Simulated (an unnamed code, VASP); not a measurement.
**MoSe in VASP and in the unnamed code**

```
Mo Se
1.0
     3.13483    0.00000    0.00000
     0.00000    3.13483    0.00000
     0.00000    0.00000    3.13483
Mo Se
1 1
Direct
  0.00000 0.00000 0.00000
  0.50000 0.50000 0.50000
```

Alike in both runs: task relaxation of cell and atoms; functional r2SCAN; k mesh 6 × 6 × 6; occupations gaussian, width 0.1 eV; collinear spin; Hubbard terms Mo d U = 4.38 eV.

|  | VASP | unnamed code |
| --- | --- | --- |
| version | VASP 6.6.1 | unnamed code |
| potentials or method | VASP PAW PBE potentials, release 64 (Mo_sv, Se) | scalar-relativistic, plane waves, PAW |
| plane-wave cutoff (eV) | 550 | 500 |
| valence electrons in the cell | 20 | 30 |

```csv
,VASP,unnamed code,unnamed code less VASP
"gap on the k mesh at the Fermi level, each at its own relaxed structure (eV)",none,none,-
net moment per atom (μB),1.04,2.00,+0.957
size of the moment on the site where the two differ most (μB),2.18,3.79,+1.606
relaxed volume (Å³/atom),17.54,22.05,+4.515
relaxed length of the cell vector where the two differ most in proportion (Å),3.273,3.533,+0.2597
```

The net moments are unlike, so the other rows may belong to different states. VASP's potentials were made for PBE, not for r2SCAN. Site moments also hang on the region over which each program counts them. The programs project onto different local orbitals, so the same U acts differently, and such runs can settle in different states. A gap of «none» marks a metal or a gap that the smearing closes. VASP's potentials hold 20 valence electrons a cell and the unnamed code's 30, so a difference there can come from the potentials and not from the codes. The unnamed code's warnings: cell relax basis refresh, filled band counts differ across k points.

Cost of the runs:

- unnamed code: 31 s of wall time on 1 thread of an AMD EPYC 7R43 (Zen 3), started by `dft run input.yaml --threads 1 --pin off --max-ram 2560MiB --backend cpu --events-out ev --progress --plain --runs-dir out`.

Each run was timed once on a host shared with other jobs, which can slow it. The unnamed code's time covers its whole relaxation, of 8 steps. The unnamed code was a development build.
